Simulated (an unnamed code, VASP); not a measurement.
**MgGaC6N6 in VASP and in the unnamed code**

Contents of INCAR:

```
SYSTEM = MgGaC6N6
PREC = Accurate
ENCUT = 520
EDIFF = 1E-6
ISMEAR = 0
SIGMA = 0.1
LREAL = .False.
LASPH = .True.
NELM = 60
ALGO = Normal
ISIF = 2
LWAVE = .False.
LCHARG = .False.
GGA = PE
NBANDS = 48
```

The input KPOINTS:

```
Automatic mesh
0
Gamma
  4 4 4
  0 0 0
```

Contents of POSCAR:

```
MgGaC6N6
1.0
    0.0000000000      5.1350000000      5.1350000000
    5.1350000000      0.0000000000      5.1350000000
    5.1350000000      5.1350000000      0.0000000000
Mg Ga C N
1 1 6 6
Direct
    0.0000000000      0.0000000000      0.0000000000
    0.5000000000      0.5000000000      0.5000000000
    0.8072054500      0.1927945500      0.1927945500
    0.1927945500      0.8072054500      0.1927945500
    0.1927945500      0.1927945500      0.8072054500
    0.1927945500      0.8072054500      0.8072054500
    0.8072054500      0.1927945500      0.8072054500
    0.8072054500      0.8072054500      0.1927945500
    0.6932814000      0.3067186000      0.3067186000
    0.3067186000      0.6932814000      0.3067186000
    0.3067186000      0.3067186000      0.6932814000
    0.3067186000      0.6932814000      0.6932814000
    0.6932814000      0.3067186000      0.6932814000
    0.6932814000      0.6932814000      0.3067186000
```

Input for the unnamed code:

```yaml
crystal:
  lattice:
    - [0.0, 5.135, 5.135]
    - [5.135, 0.0, 5.135]
    - [5.135, 5.135, 0.0]
  atoms:
    - { symbol: Mg, position: [0.0, 0.0, 0.0] }
    - { symbol: Ga, position: [0.5, 0.5, 0.5] }
    - { symbol: C, position: [0.80720545, 0.19279455, 0.19279455] }
    - { symbol: C, position: [0.19279455, 0.80720545, 0.19279455] }
    - { symbol: C, position: [0.19279455, 0.19279455, 0.80720545] }
    - { symbol: C, position: [0.19279455, 0.80720545, 0.80720545] }
    - { symbol: C, position: [0.80720545, 0.19279455, 0.80720545] }
    - { symbol: C, position: [0.80720545, 0.80720545, 0.19279455] }
    - { symbol: "N", position: [0.6932814, 0.3067186, 0.3067186] }
    - { symbol: "N", position: [0.3067186, 0.6932814, 0.3067186] }
    - { symbol: "N", position: [0.3067186, 0.3067186, 0.6932814] }
    - { symbol: "N", position: [0.3067186, 0.6932814, 0.6932814] }
    - { symbol: "N", position: [0.6932814, 0.3067186, 0.6932814] }
    - { symbol: "N", position: [0.6932814, 0.6932814, 0.3067186] }
basis:
  ecutwfc: 420
kpoints:
  mp_grid: { grid: [4, 4, 4] }
hamiltonian:
  xc: pbe
scf:
  occupations: { method: gaussian, width: 0.1 }
  lower_state_search: "off"
output:
  forces: true
  stress: true
  eigenvalues: true
```

Alike in both runs: task single point; functional PBE; k mesh 4 × 4 × 4; occupations gaussian, width 0.1 eV; no spin polarisation.

```csv
,VASP,unnamed code
version,VASP 6.6.1,unnamed code
potentials or method,"VASP PAW PBE potentials, release 64 (Mg, Ga_d, C, N)","scalar-relativistic, plane waves, PAW"
plane-wave cutoff (eV),520,420
valence electrons in the cell,69,77
```

```csv
,VASP,unnamed code,unnamed code less VASP
gap on the k mesh at the Fermi level (eV),none,none,-
pressure (GPa),8.2,7.7,-0.47
rms of the force components (eV/Å),1.105,1.275,+0.1707
```

Atom by atom the forces differ by 0.198 eV/Å (rms over components). A gap of «none» marks a metal or a gap that the smearing closes. VASP's potentials hold 69 valence electrons a cell and the unnamed code's 77, so a difference there can come from the potentials and not from the codes.

Noted on VASP's run: the standard files for N, O and F lose accuracy on very short bonds.

Cost of the runs:

- unnamed code: 9.1 s of wall time on 1 thread of an Intel Xeon Platinum 8259CL (Skylake/Cascade Lake), started by `dft run input.yaml --threads 1 --pin off --max-ram 2560MiB --backend cpu --events-out ev --progress --plain --runs-dir out`.

Each run was timed once on a shared host, so it is rough. A run may also have computed things that aren't shown. The unnamed code was a development build.
